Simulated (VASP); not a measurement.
# SiO2: single point with HSE06

Crystal: SiO2.

```xyz
12
Lattice="-2.4773 2.4773 3.6557 2.4773 -2.4773 3.6557 4.9546 4.9546 -7.3113" Properties=species:S:1:pos:R:3 pbc="T T T"
Si   -0.0510    0.0665    0.0370
Si   -0.0140    2.4364    1.8967
Si    2.5016    2.4620   -3.6760
Si    2.4633    4.9761   -1.8565
O     0.4519    1.2242    0.9113
O     1.2395    2.9447    2.7109
O    -1.2234    1.9610    2.7436
O    -0.4013    3.6224    0.8673
O     2.9904    3.6328   -2.7079
O     3.7246    5.4340   -0.9257
O     1.1818    4.3896   -0.8021
O     1.9856    6.1833   -2.7406
```

```yaml
Program: VASP 6.6.1
Task: single point
Functional: HSE06
Potentials_or_basis: VASP PAW PBE potentials, release 64 (Si, O)
Cutoff: 520 eV
k_mesh: 1 × 1 × 1
Occupations: gaussian, width 0.01 eV
Spin: no spin polarisation
```

```yaml
Pressure: 1.5 GPa
Largest_force: 7.593 eV/Å
```

Forces on the atoms (eV/Å):
```
Si   1.728 -3.345 -2.255
Si   0.674  1.237 -3.039
Si  -4.061 -0.375  2.375
Si  -0.296 -3.099  1.479
O    1.045  1.919  1.630
O    2.179  0.406  1.722
O   -3.746 -0.145  2.576
O   -1.197  0.018  0.296
O   -0.489  3.243  1.382
O   -0.687  0.482 -0.667
O    5.570 -0.482 -5.138
O   -0.719  0.141 -0.362
```

Stress tensor (GPa, compression positive):
```
2.50 0.04 0.84
0.04 0.17 3.02
0.84 3.02 1.90
```

Levels at points of the mesh, in eV from the Fermi level:
```csv
k point,band 28,band 29,band 30,band 31,band 32,band 33,band 34,band 35,band 36,band 37
"(0.00, 0.00, 0.00)",-1.26,-0.86,-0.78,-0.21,-0.13,7.23,10.17,10.53,10.61,11.28
```

Wall time 2 min on 1 thread of Intel(R) Xeon(R) Platinum 8375C CPU @ 2.90GHz (Ice Lake), on a shared host, peak memory 0.43 GiB.

Caveat: the k points lie up to 1.24 Å⁻¹ apart; the PAW data sets were made with another functional, which shifts forces and pressure a little.
